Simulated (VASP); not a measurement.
A run of VASP 6.6.1:

File INCAR:

```
ALGO = Normal ; EDIFF = 1E-6
ENCUT = 520 ; GGA = PE
ISIF = 2 ; ISMEAR = -1
LASPH = True ; LCHARG = False
LREAL = False ; LWAVE = False
NBANDS = 12 ; NELM = 60
PREC = Accurate ; SIGMA = 0.03
```

Contents of KPOINTS:

```
k-points
0
Gamma
  14 14 14
```

The input POSCAR:

```
Au
1.0
    0.0000000000      2.0367013513      2.0782666850
    2.0367013513      0.0000000000      2.0782666850
    2.0367013513      2.0367013513      0.0000000000
Au
1
Direct
    0.0000000000      0.0000000000      0.0000000000
```

Potentials or basis: VASP PAW PBE potentials, release 64 (Au).

The run is started by

```bash
$ cat potpaw_PBE.64/Au/POTCAR > POTCAR
$ mpirun -np 1 vasp_std > vasp.out
```

Hardware: 1 thread of Intel Xeon 8259CL, on a shared host.

Q: Estimate the wall time of this run.

A: Wall time 59 s on 1 thread of Intel Xeon 8259CL (shared host), peak memory 0.18 GiB. Counts: scf iterations 11, k points 244.
